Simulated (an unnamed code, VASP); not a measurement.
# LiTlTe2: VASP beside the unnamed code

The input POSCAR:

```
LiTlTe2
1.0
    4.5980007743      0.0000000000      0.0000000000
    0.0000000000      4.5980007743      0.0000000000
    0.0000000000      0.0000000000      6.4734597558
Li Te Tl
1 2 1
Direct
    0.0000000000      0.0000000000      0.0000000000
    0.0000000000      0.5000000000      0.2309160861
    0.5000000000      0.0000000000      0.7690839139
    0.5000000000      0.5000000000      0.5000000000
```

Contents of INCAR.step1:

```
SYSTEM = LiTlTe2
  PREC = Accurate
  ENCUT = 520
  ISMEAR = 0
  SIGMA = 0.01
  LREAL = .False.
  LASPH = .True.
  NELM = 100
  NBANDS = 22
  GGA = PE
  ALGO = Normal
  EDIFF = 1E-4
  LWAVE = .True.
  LCHARG = .False.
```

The input INCAR.step2:

```
SYSTEM = LiTlTe2
  PREC = Accurate
  ENCUT = 520
  EDIFF = 1E-6
  ISMEAR = 0
  SIGMA = 0.01
  LREAL = .False.
  LASPH = .True.
  NELM = 100
  ALGO = Normal
  ISIF = 2
  LWAVE = .False.
  LCHARG = .False.
  METAGGA = R2SCAN
  LMIXTAU = .True.
  NBANDS = 22
  ISTART = 1
```

File KPOINTS:

```
Automatic mesh
0
Gamma
  4 4 4
  0 0 0
```

Input for the unnamed code:

```yaml
crystal:
  lattice:
    - [4.5980007743, 0.0, 0.0]
    - [0.0, 4.5980007743, 0.0]
    - [0.0, 0.0, 6.4734597558]
  atoms:
    - { symbol: Li, position: [0.0, 0.0, 0.0] }
    - { symbol: Te, position: [0.0, 0.5, 0.2309160861] }
    - { symbol: Tl, position: [0.5, 0.5, 0.5] }
    - { symbol: Te, position: [0.5, 0.0, 0.7690839139] }
kpoints:
  mp_grid: { grid: [4, 4, 4] }
hamiltonian:
  xc: r2scan
scf:
  occupations: { method: fixed }
  n_extra_bands: 5
output:
  forces: true
  stress: true
  eigenvalues: true
```

Alike in both runs: task single point; functional r2SCAN; k mesh 4 × 4 × 4; no spin polarisation.

```csv
,VASP,unnamed code
version,VASP 6.6.1,unnamed code
potentials or method,"VASP PAW PBE potentials, release 64 (Li_sv, Te, Tl_d)","plane waves, PAW"
plane-wave cutoff (eV),520,500
occupations,"gaussian, width 0.01 eV",fixed
valence electrons in the cell,28,48
```

|  | VASP | unnamed code | unnamed code less VASP |
| --- | --- | --- | --- |
| gap on the k mesh at the Fermi level (eV) | 0.39 | 0.39 | +0.006 |

VASP's potentials were made for PBE, not for r2SCAN. VASP's potentials hold 28 valence electrons a cell and the unnamed code's 48, so a difference there can come from the potentials and not from the codes.

Spin-orbit coupling is off throughout. Noted on VASP's run: the cutoff is under 1.25 times that of the potentials, so the pressure is a little rough.

Time and hardware:

- unnamed code: 7.5 s of wall time on 2 threads of an Arm Neoverse V2, started by `dft run input.yaml --threads 2 --pin off --max-ram 2764MiB --backend cpu --events-out ev --progress --plain --runs-dir out`.

Each time is that of a single run on a host shared with other jobs, which can slow it. A run may also have computed things that aren't shown. The unnamed code was a development build. These times show the scale of the cost.
